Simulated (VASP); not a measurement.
# Mo (Fd-3m) in VASP: a series of runs, part 2 of 2

VASP 6.6.1.

## 3. Electric field gradients, PBE (22.43 Å³/atom)

This run uses another cell than the first one, of 22.43 Å³/atom.

File INCAR:

```
PREC     = Accurate       # precision mode
ENCUT    = 520            # plane-wave cutoff, eV
EDIFF    = 1E-8           # SCF threshold, eV
ISMEAR   = -1             # smearing method
SIGMA    = 0.05           # smearing width, eV
LREAL    = False          # projectors in reciprocal space
LASPH    = True           # aspherical terms in the spheres
NELM     = 100            # most SCF steps
ALGO     = Normal         # electronic algorithm
ISIF     = 2              # what is computed and relaxed
LWAVE    = False          # write WAVECAR
LCHARG   = False          # write CHGCAR
GGA      = PE             # functional
LEFG     = True         
NBANDS   = 21             # bands
```

File KPOINTS:

```
Automatic mesh
0
Gamma
  11 11 11
```

File POSCAR:

```
Mo
1.0
    0.0000000000      2.8201345743      2.8201345743
    2.8201345743      0.0000000000      2.8201345743
    2.8201345743      2.8201345743      0.0000000000
Mo
2
Direct
    0.0000000000      0.0000000000      0.0000000000
    0.2500000000      0.2500000000      0.2500000000
```

Potentials or basis: VASP PAW PBE potentials, release 64 (Mo_sv).

Started as:

```console
cat potpaw_PBE.64/Mo_sv/POTCAR > POTCAR
mpirun -np 1 vasp_std > vasp.out
```

OUTCAR:

```text
PREC = Accurate
   ENCUT = 520
   EDIFF = 1E-8
   ISMEAR = -1
   LREAL = False
   LASPH = True
   NELM = 100
   ISIF = 2
   GGA = PE

 ion  position               nearest neighbor table
   1  0.000  0.000  0.000-   2 2.44   2 2.44   2 2.44   2 2.44
   2  0.250  0.250  0.250-   1 2.44   1 2.44   1 2.44   1 2.44

  LATTYP: Found a face centered cubic cell.
 ALAT       =     5.6402691486

  Lattice vectors:

 A1 = (   0.0000000000,   2.8201345743,   2.8201345743)
 A2 = (   2.8201345743,   0.0000000000,   2.8201345743)
 A3 = (   2.8201345743,   2.8201345743,   0.0000000000)

Analysis of symmetry for initial positions (statically):
=====================================================================
 Subroutine PRICEL returns:
 Original cell was already a primitive cell.

 Routine SETGRP: Setting up the symmetry group for a
 face centered cubic supercell.

 Subroutine GETGRP returns: Found 48 space group operations
 (whereof 24 operations were pure point group operations)
 out of a pool of 48 trial point group operations.

The static configuration has the point symmetry T_d .
 The point group associated with its full space group is O_h .

Analysis of symmetry for dynamics (positions and initial velocities):
=====================================================================
 Subroutine PRICEL returns:
 Original cell was already a primitive cell.

 Routine SETGRP: Setting up the symmetry group for a
 face centered cubic supercell.

 Subroutine GETGRP returns: Found 48 space group operations
 (whereof 24 operations were pure point group operations)
 out of a pool of 48 trial point group operations.

The dynamic configuration has the point symmetry T_d .
 The point group associated with its full space group is O_h .

 Subroutine INISYM returns: Found 48 space group operations
 (whereof 24 operations are pure point group operations),
 and found     1 'primitive' translations

----------------------------------------------------------------------------------------

                                     Primitive cell

  volume of cell :      44.8580

  direct lattice vectors                    reciprocal lattice vectors
     0.000000000  2.820134574  2.820134574    -0.177296504  0.177296504  0.177296504
     2.820134574  0.000000000  2.820134574     0.177296504 -0.177296504  0.177296504
     2.820134574  2.820134574  0.000000000     0.177296504  0.177296504 -0.177296504

  length of vectors
     3.988272563  3.988272563  3.988272563     0.307086552  0.307086552  0.307086552

  position of ions in fractional coordinates (direct lattice)
     0.000000000  0.000000000  0.000000000
     0.250000000  0.250000000  0.250000000

  ion indices of the primitive-cell ions
   primitive index   ion index
                 1           1
                 2           2

----------------------------------------------------------------------------------------

 KPOINTS: Automatic mesh

[... 66 lines left out ...]
   NELM   =    100;   NELMIN=  2; NELMDL= -5     # of ELM steps
   EDIFF  = 0.1E-07   stopping-criterion for ELM
   LREAL  =      F    real-space projection
   EDIFFG = 0.1E-06   stopping-criterion for IOM
   NSW    =      0    number of steps for IOM
   IBRION =     -1    ionic relax: 0-MD 1-quasi-New 2-CG
   NFREE  =      0    steps in history (QN), initial steepest desc. (CG)
   ISIF   =      2    stress and relaxation
   ISYM   =      2    0-nonsym 1-usesym 2-fastsym
   POTIM  = 0.5000    time-step for ionic-motion
   TEBEG  =    0.0;   TEEND  =   0.0 temperature during run
   PSTRESS=    0.0 pullay stress
   NELECT =      28.0000    total number of electrons
   NUPDOWN=      -1.0000    fix difference up-down
   EMIN   =  10.00;   EMAX   =-10.00  energy-range for DOS
   EFERMI =   0.00;   METHOD = LEGACY
   ISMEAR =    -1;   SIGMA  =   0.05  broadening in eV -4-tet -1-fermi 0-gaus
   EFERMI_NEDOS =   21; number of points for ismear=-14 and -15
   IALGO  =     38    algorithm
   IMIX   =      4    mixing-type and parameters
     AMIX     =   0.40;   BMIX     =  1.00
     AMIX_MAG =   1.60;   BMIX_MAG =  1.00
  volume/ion in A,a.u.               =      22.43       151.36
  Fermi-wavevector in a.u.,A,eV,Ry     =   1.399097  2.643909 26.633011  1.957471
  Thomas-Fermi vector in A             =   2.522190
   LORBIT       =      0    0 simple, 1 ext, 2 COOP (PROOUT), +10 PAW based schemes
   GGA     = PE    functional components
   LHFCALC =     F    Hartree Fock is set to
   AEXX    =    0.0000 exact exchange contribution
   IVDW    =     0    specifies the selected vdW correction
   LEPSILON=     F    determine dielectric tensor
   LRPA    =     F    only Hartree local field effects (RPA)
 non-spin polarized calculation
  energy-cutoff  :      520.00
  volume of cell :       44.86
 maximum number of plane-waves:      1243
 NGX is ok and might be reduce to    30
   NGX = 15   NGY = 15   NGZ = 15

 number of electron      27.9999998 magnetization

 Free energy of the ion-electron system (eV)
  ---------------------------------------------------
  ext. energy  EPLUGINS =         0.00000000
  ---------------------------------------------------
  free energy    TOTEN  =       -17.41289856 eV

  energy without entropy =      -17.39093554  energy(sigma->0) =      -17.40191705

 E-fermi :   7.1812     XC(G=0): -10.9757

 val. band max:        7.1808395111   @ k =  -0.2727   0.2727   0.0000
 cond. band min:       7.1859414675   @ k =   0.2727   0.2727   0.0000
 fundamental gap:      0.0051019564
 Fermi energy:         7.1811816834

 k-point     1 :       0.0000    0.0000    0.0000
  band No.  band energies     occupation
      1     -53.2982      2.00000
      2     -52.5572      2.00000
      3     -27.7152      2.00000
      4     -27.7152      2.00000
      5     -27.7152      2.00000
      6     -26.5379      2.00000
[... 565 lines left out ...]
     20      16.0412      0.00000
     21      16.2441      0.00000

 [... further k-points ...]
[... 5 lines left out ...]
  --------------------------------------------------------------------------------------
  -------------------------------------------------------------------------------------
  Total        0.9127210      0.9127210      0.9127210     -0.0000000     -0.0000000     -0.0000000
  in kB       32.5993656     32.5993656     32.5993656     -0.0000000     -0.0000000     -0.0000000
  external PRESSURE =      32.5993656 kB  Pullay stress =       0.0000000 kB

 VOLUME and BASIS-vectors are now :
 -----------------------------------------------------------------------------
  energy-cutoff  :      520.00
  volume of cell :       44.86
      direct lattice vectors                 reciprocal lattice vectors
     0.000000000  2.820134574  2.820134574    -0.177296504  0.177296504  0.177296504
     2.820134574  0.000000000  2.820134574     0.177296504 -0.177296504  0.177296504
     2.820134574  2.820134574  0.000000000     0.177296504  0.177296504 -0.177296504

 POSITION                                       TOTAL-FORCE (eV/Angst)
 -----------------------------------------------------------------------------------
      0.00000      0.00000      0.00000        -0.000000     -0.000000     -0.000000
      1.41007      1.41007      1.41007         0.000000      0.000000      0.000000
 -----------------------------------------------------------------------------------
    total drift:                                0.000000     -0.000000      0.000000

  FREE ENERGIE OF THE ION-ELECTRON SYSTEM (eV)
  ---------------------------------------------------
  free  energy   TOTEN  =       -17.4128985595 eV

  energy  without entropy=      -17.3909355430  energy(sigma->0) =      -17.40191705

 Electric field gradients (V/A^2)
---------------------------------------------------------------------
 ion       V_xx      V_yy      V_zz      V_xy      V_xz      V_yz
---------------------------------------------------------------------
   1       0.000    -0.000    -0.000     0.000     0.000     0.000
   2       0.000    -0.000    -0.000     0.000     0.000     0.000
---------------------------------------------------------------------

 Electric field gradients after diagonalization (V/A^2)
 (convention: |V_zz| > |V_xx| > |V_yy|)
----------------------------------------------------------------------
 ion       V_xx      V_yy      V_zz     asymmetry (V_yy - V_xx)/ V_zz
----------------------------------------------------------------------
   1      -0.000    -0.000     0.001       0.000
   2      -0.000    -0.000     0.001       0.000
----------------------------------------------------------------------

           NMR quadrupolar parameters

 Cq : quadrupolar parameter    Cq=e*Q*V_zz/h
 eta: asymmetry parameters     (V_yy - V_xx)/ V_zz
 Q  : nuclear electric quadrupole moment in mb (millibarn)
----------------------------------------------------------------------
 ion       Cq(MHz)       eta       Q (mb)
----------------------------------------------------------------------
   1       0.000       0.000       1.000
   2       0.000       0.000       1.000
----------------------------------------------------------------------
```

Run time: 90 s. Hardware: 1 thread of Intel Xeon 8259CL, shared host; peak memory 0.19 GiB.

What came out:

```
Free energy                             : -17.4129 eV
Pressure                                : 3.3 GPa
Band gap on the k mesh                  : zero (bands 14 and 15 overlap by 0.45 eV)
Largest electric field gradient by atom : zero within the noise of the run
```

Caveat: the cell stands under pressure.
